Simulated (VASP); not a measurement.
# Co (P6_3/mmc) in VASP: single point with PBE+U

Aim: the single point of Co with PBE+U.

All numbers are computed with VASP 6.6.1; they aren't measurements. Logs are shortened: lines on timing, memory, paths and dates and some standing lists are left out, and cuts for length are marked.

## Step 1: The cell of the first run

Symmetry: P6_3/mmc, No. 194, hexagonal system. The conventional cell has a = 2.464 Å, b = 2.464 Å, c = 3.879 Å, α = 90.00°, β = 90.00°, γ = 120.00°. Within 3.2 Å of Co (site symmetry -6m2) lie 12 Co at 2.41 to 2.46 Å.

## Step 2: Single point, PBE+U

INCAR

```
SYSTEM = Co
  PREC = Accurate
  ENCUT = 600
  EDIFF = 1E-6
  ISMEAR = -1
  SIGMA = 0.1
  LREAL = .False.
  LASPH = .True.
  NELM = 200
  ALGO = Normal
  ISIF = 2
  LWAVE = .False.
  LCHARG = .True.
  LMAXMIX = 4
  LDAU = .True.
  LDAUTYPE = 2
  LDAUL = 2
  LDAUU = 8
  LDAUJ = 0
  LDAUPRINT = 1
  GGA = PE
  LELF = .True.
  LVHAR = .True.
  NBANDS = 16
  GGA_COMPAT = .False.
```

KPOINTS

```
Automatic mesh
0
Gamma
  8 8 5
  0 0 0
```

POSCAR

```
Co
1.0
    2.4642840219     -0.0000028376      0.0000000000
   -1.2321395536      2.1341339839      0.0000000000
    0.0000000000      0.0000000000      3.8789168786
Co
2
Direct
    0.3333333333      0.6666666667      0.2500000000
    0.6666666667      0.3333333333      0.7500000000
```

Potentials or basis: VASP PAW PBE potentials, release 64 (Co).

Run with:

```
cat potpaw_PBE.64/Co/POTCAR > POTCAR
mpirun -np 1 vasp_std > vasp.out
```

OUTCAR:

```text
SYSTEM = Co
   PREC = Accurate
   ENCUT = 600
   EDIFF = 1E-6
   ISMEAR = -1
   LREAL = .False.
   LASPH = .True.
   NELM = 200
   ISIF = 2
   GGA = PE

 ion  position               nearest neighbor table
   1  0.333  0.667  0.250-   2 2.41   2 2.41   2 2.41   2 2.41   2 2.41   2 2.41
   2  0.667  0.333  0.750-   1 2.41   1 2.41   1 2.41   1 2.41   1 2.41   1 2.41

  LATTYP: Found a hexagonal cell.
 ALAT       =     2.4642840219
 C/A-ratio  =     1.5740543071

  Lattice vectors:

 A1 = (   2.4642840219,  -0.0000028376,   0.0000000000)
 A2 = (  -1.2321395536,   2.1341339839,   0.0000000000)
 A3 = (   0.0000000000,   0.0000000000,   3.8789168786)

Analysis of symmetry for initial positions (statically):
=====================================================================
 Subroutine PRICEL returns:
 Original cell was already a primitive cell.

 Routine SETGRP: Setting up the symmetry group for a
 hexagonal supercell.

 Subroutine GETGRP returns: Found 24 space group operations
 (whereof 12 operations were pure point group operations)
 out of a pool of 24 trial point group operations.

The static configuration has the point symmetry D_3d.
 The point group associated with its full space group is D_6h.

Analysis of symmetry for dynamics (positions and initial velocities):
=====================================================================
 Subroutine PRICEL returns:
 Original cell was already a primitive cell.

 Routine SETGRP: Setting up the symmetry group for a
 hexagonal supercell.

 Subroutine GETGRP returns: Found 24 space group operations
 (whereof 12 operations were pure point group operations)
 out of a pool of 24 trial point group operations.

The dynamic configuration has the point symmetry D_3d.
 The point group associated with its full space group is D_6h.

 Subroutine INISYM returns: Found 24 space group operations
 (whereof 12 operations are pure point group operations),
 and found     1 'primitive' translations

----------------------------------------------------------------------------------------

                                     Primitive cell

  volume of cell :      20.3996

  direct lattice vectors                    reciprocal lattice vectors
     2.464284022 -0.000002838  0.000000000     0.405797650  0.234286759  0.000000000
    -1.232139554  2.134133984  0.000000000     0.000000540  0.468574453  0.000000000
     0.000000000  0.000000000  3.878916879     0.000000000  0.000000000  0.257803926

  length of vectors
     2.464284022  2.464284022  3.878916879     0.468574453  0.468574453  0.257803926

  position of ions in fractional coordinates (direct lattice)
     0.333333333  0.666666667  0.250000000
     0.666666667  0.333333333  0.750000000

  ion indices of the primitive-cell ions
   primitive index   ion index
                 1           1
                 2           2

----------------------------------------------------------------------------------------

 KPOINTS: Automatic mesh

Automatic generation of k-mesh.
 Grid dimensions read from file:
 generate k-points for:    8    8    5
[... 89 lines left out ...]
 LDA+U is selected, type is set to LDAUTYPE =  2
   angular momentum for each species LDAUL =     2
   U (eV)           for each species LDAUU =   8.0
   J (eV)           for each species LDAUJ =   0.0
   GGA     = PE    functional components
   LHFCALC =     F    Hartree Fock is set to
   AEXX    =    0.0000 exact exchange contribution
   IVDW    =     0    specifies the selected vdW correction
   LEPSILON=     F    determine dielectric tensor
   LRPA    =     F    only Hartree local field effects (RPA)
 non-spin polarized calculation
  energy-cutoff  :      600.00
  volume of cell :       20.40
 maximum number of plane-waves:       695
 NGX is ok and might be reduce to    20

atom =   1  type =  1  l = 2

 onsite density matrix

spin component  1

  0.8010  0.0000  0.0000  0.0000  0.0000
  0.0000  0.7485  0.0000 -0.0000 -0.0000
  0.0000  0.0000  0.7382 -0.0000 -0.0000
  0.0000 -0.0000 -0.0000  0.7485  0.0000
  0.0000 -0.0000 -0.0000  0.0000  0.8010

spin component  2

  0.8010  0.0000  0.0000  0.0000  0.0000
  0.0000  0.7485  0.0000 -0.0000 -0.0000
  0.0000  0.0000  0.7382 -0.0000 -0.0000
  0.0000 -0.0000 -0.0000  0.7485  0.0000
  0.0000 -0.0000 -0.0000  0.0000  0.8010

 occupancies and eigenvectors

  o =  0.7382  v =  0.0000  0.0000 -1.0000 -0.0000 -0.0000  0.0000  0.0000  0.0000  0.0000  0.0000      0.0000  0.0000  0.0000  0.0000  0.0000  0.0000  0.0000  0.0000  0.0000  0.0000
  o =  0.7382  v =  0.0000  0.0000  0.0000  0.0000  0.0000  0.0000  0.0000 -1.0000 -0.0000 -0.0000      0.0000  0.0000  0.0000  0.0000  0.0000  0.0000  0.0000  0.0000  0.0000  0.0000
  o =  0.7485  v = -0.0000  0.7299  0.0000  0.6836 -0.0000  0.0000  0.0000  0.0000  0.0000  0.0000      0.0000  0.0000  0.0000  0.0000  0.0000  0.0000  0.0000  0.0000  0.0000  0.0000
  o =  0.7485  v =  0.0000  0.0000  0.0000  0.0000  0.0000 -0.0000  0.7299  0.0000  0.6836 -0.0000      0.0000  0.0000  0.0000  0.0000  0.0000  0.0000  0.0000  0.0000  0.0000  0.0000
  o =  0.7485  v =  0.0000  0.6836  0.0000 -0.7299 -0.0000  0.0000  0.0000  0.0000  0.0000  0.0000      0.0000  0.0000  0.0000  0.0000  0.0000  0.0000  0.0000  0.0000  0.0000  0.0000
  o =  0.7485  v =  0.0000  0.0000  0.0000  0.0000  0.0000  0.0000  0.6836  0.0000 -0.7299 -0.0000      0.0000  0.0000  0.0000  0.0000  0.0000  0.0000  0.0000  0.0000  0.0000  0.0000
  o =  0.8010  v =  0.9974 -0.0000  0.0000  0.0000 -0.0717  0.0000  0.0000  0.0000  0.0000  0.0000      0.0000  0.0000  0.0000  0.0000  0.0000  0.0000  0.0000  0.0000  0.0000  0.0000
  o =  0.8010  v =  0.0000  0.0000  0.0000  0.0000  0.0000  0.9974 -0.0000  0.0000  0.0000 -0.0717      0.0000  0.0000  0.0000  0.0000  0.0000  0.0000  0.0000  0.0000  0.0000  0.0000
  o =  0.8010  v =  0.0717  0.0000  0.0000  0.0000  0.9974  0.0000  0.0000  0.0000  0.0000  0.0000      0.0000  0.0000  0.0000  0.0000  0.0000  0.0000  0.0000  0.0000  0.0000  0.0000
  o =  0.8010  v =  0.0000  0.0000  0.0000  0.0000  0.0000  0.0717  0.0000  0.0000  0.0000  0.9974      0.0000  0.0000  0.0000  0.0000  0.0000  0.0000  0.0000  0.0000  0.0000  0.0000

atom =   2  type =  1  l = 2

 onsite density matrix

spin component  1

  0.8010  0.0000  0.0000  0.0000  0.0000
  0.0000  0.7485  0.0000 -0.0000 -0.0000
  0.0000  0.0000  0.7382 -0.0000 -0.0000
  0.0000 -0.0000 -0.0000  0.7485 -0.0000
  0.0000 -0.0000 -0.0000 -0.0000  0.8010

spin component  2

  0.8010  0.0000  0.0000  0.0000  0.0000
  0.0000  0.7485  0.0000 -0.0000 -0.0000
  0.0000  0.0000  0.7382 -0.0000 -0.0000
  0.0000 -0.0000 -0.0000  0.7485 -0.0000
  0.0000 -0.0000 -0.0000 -0.0000  0.8010

 occupancies and eigenvectors

  o =  0.7382  v =  0.0000  0.0000 -1.0000 -0.0000 -0.0000  0.0000  0.0000  0.0000  0.0000  0.0000      0.0000  0.0000  0.0000  0.0000  0.0000  0.0000  0.0000  0.0000  0.0000  0.0000
  o =  0.7382  v =  0.0000  0.0000  0.0000  0.0000  0.0000  0.0000  0.0000 -1.0000 -0.0000 -0.0000      0.0000  0.0000  0.0000  0.0000  0.0000  0.0000  0.0000  0.0000  0.0000  0.0000
  o =  0.7485  v = -0.0000  0.7299  0.0000  0.6836 -0.0000  0.0000  0.0000  0.0000  0.0000  0.0000      0.0000  0.0000  0.0000  0.0000  0.0000  0.0000  0.0000  0.0000  0.0000  0.0000
  o =  0.7485  v =  0.0000  0.0000  0.0000  0.0000  0.0000 -0.0000  0.7299  0.0000  0.6836 -0.0000      0.0000  0.0000  0.0000  0.0000  0.0000  0.0000  0.0000  0.0000  0.0000  0.0000
  o =  0.7485  v =  0.0000  0.6836  0.0000 -0.7299 -0.0000  0.0000  0.0000  0.0000  0.0000  0.0000      0.0000  0.0000  0.0000  0.0000  0.0000  0.0000  0.0000  0.0000  0.0000  0.0000
  o =  0.7485  v =  0.0000  0.0000  0.0000  0.0000  0.0000  0.0000  0.6836  0.0000 -0.7299 -0.0000      0.0000  0.0000  0.0000  0.0000  0.0000  0.0000  0.0000  0.0000  0.0000  0.0000
  o =  0.8010  v =  0.9987 -0.0000  0.0000  0.0000 -0.0515  0.0000  0.0000  0.0000  0.0000  0.0000      0.0000  0.0000  0.0000  0.0000  0.0000  0.0000  0.0000  0.0000  0.0000  0.0000
  o =  0.8010  v =  0.0000  0.0000  0.0000  0.0000  0.0000  0.9987 -0.0000  0.0000  0.0000 -0.0515      0.0000  0.0000  0.0000  0.0000  0.0000  0.0000  0.0000  0.0000  0.0000  0.0000
  o =  0.8010  v =  0.0515  0.0000 -0.0000  0.0000  0.9987  0.0000  0.0000  0.0000  0.0000  0.0000      0.0000  0.0000  0.0000  0.0000  0.0000  0.0000  0.0000  0.0000  0.0000  0.0000
  o =  0.8010  v =  0.0000  0.0000  0.0000  0.0000  0.0000  0.0515  0.0000 -0.0000  0.0000  0.9987      0.0000  0.0000  0.0000  0.0000  0.0000  0.0000  0.0000  0.0000  0.0000  0.0000

 number of electron      18.0000007 magnetization

 Free energy of the ion-electron system (eV)
  ---------------------------------------------------
  ext. energy  EPLUGINS =         0.00000000
  ---------------------------------------------------
  free energy    TOTEN  =         1.28248696 eV

  energy without entropy =        1.46358770  energy(sigma->0) =        1.37303733

 E-fermi :   9.7147     XC(G=0): -13.6670

 val. band max:        9.6976529976   @ k =   0.5000   0.0000   0.2000
 cond. band min:       9.7499435986   @ k =   0.5000   0.0000   0.0000
 fundamental gap:      0.0522906011
 Fermi energy:         9.7147152281

 k-point     1 :       0.0000    0.0000    0.0000
  band No.  band energies     occupation
      1       1.9103      2.00000
      2       5.0058      2.00000
      3       7.5478      2.00000
      4       7.5478      2.00000
      5       7.9042      2.00000
      6       7.9666      2.00000
[... 433 lines left out ...]
      3       6.3277      2.00000
      4       6.6677      2.00000
      5       8.2724      2.00000
      6       8.5862      1.99997
[... 8 lines left out ...]
     15      28.0377      0.00000
     16      29.2786      0.00000

 [... further k-points ...]

------------------------ aborting loop because EDIFF is reached ----------------------------------------

  FORCE on cell =-STRESS in cart. coord.  units (eV):
  Direction    XX          YY          ZZ          XY          YZ          ZX
  --------------------------------------------------------------------------------------
  -------------------------------------------------------------------------------------
  Total       -2.6422101     -2.6422101     -2.8286060      0.0000000      0.0000000      0.0000000
  in kB     -207.5177788   -207.5177788   -222.1572105      0.0000000      0.0000000      0.0000000
  external PRESSURE =    -212.3975894 kB  Pullay stress =       0.0000000 kB

 VOLUME and BASIS-vectors are now :
 -----------------------------------------------------------------------------
  energy-cutoff  :      600.00
  volume of cell :       20.40
      direct lattice vectors                 reciprocal lattice vectors
     2.464284022 -0.000002838  0.000000000     0.405797650  0.234286759  0.000000000
    -1.232139554  2.134133984  0.000000000     0.000000540  0.468574453  0.000000000
     0.000000000  0.000000000  3.878916879     0.000000000  0.000000000  0.257803926

 POSITION                                       TOTAL-FORCE (eV/Angst)
 -----------------------------------------------------------------------------------
      0.00000      1.42276      0.96973         0.000000     -0.000000      0.000000
      1.23214      0.71138      2.90919        -0.000000      0.000000      0.000000
 -----------------------------------------------------------------------------------
    total drift:                               -0.000000      0.000000     -0.000000

  FREE ENERGIE OF THE ION-ELECTRON SYSTEM (eV)
  ---------------------------------------------------
  free  energy   TOTEN  =         1.2824869635 eV

  energy  without entropy=        1.4635876968  energy(sigma->0) =        1.37303733
```

Wall time 18 s (1 thread of Intel Xeon (Emerald Rapids), shared host); peak memory 0.14 GiB.

What came out:

```yaml
Free_energy: 1.2825 eV
Pressure: -21.2 GPa
Band_gap_on_the_k_mesh: zero (bands 9 and 10 overlap by 1.15 eV)
```

Stress tensor (GPa, compression positive):
```
-20.75   0.00   0.00
  0.00 -20.75   0.00
  0.00   0.00 -22.22
```

Levels at points of the mesh, in eV from the Fermi level:
| k point | band 5 | band 6 | band 7 | band 8 | band 9 | band 10 | band 11 | band 12 | band 13 | band 14 |
| --- | --- | --- | --- | --- | --- | --- | --- | --- | --- | --- |
| (0.00, 0.00, 0.00) | -1.81 | -1.75 | -1.75 | -1.28 | -1.28 | 0.16 | 0.16 | 1.61 | 8.55 | 23.27 |
| (0.50, 0.00, 0.00) | -1.71 | -1.65 | -1.36 | 0.04 | 0.24 | 0.48 | 2.61 | 4.80 | 11.53 | 12.48 |

Eigenvalues of the final occupation matrices:
| site | spin | trace | eigenvalues |
| --- | --- | --- | --- |
| site 1 d | 1 | 3.84 | 0.74 0.75 0.75 0.80 0.80 |
| site 1 d | 2 | 3.84 | 0.74 0.75 0.75 0.80 0.80 |
| site 2 d | 1 | 3.84 | 0.74 0.75 0.75 0.80 0.80 |
| site 2 d | 2 | 3.84 | 0.74 0.75 0.75 0.80 0.80 |

Caveat: the k points lie up to 0.37 Å⁻¹ apart, too coarse for converged energies and pressures of a metal; the run has no spin polarisation; U without spin polarisation on a metal has little footing; the U is typed as a test and isn't derived for this compound. Spin polarisation is off, so any magnetic state and its effect on volume and gap are missing.

The gap in the log of VASP goes by the Fermi energy; the results here count the filled bands.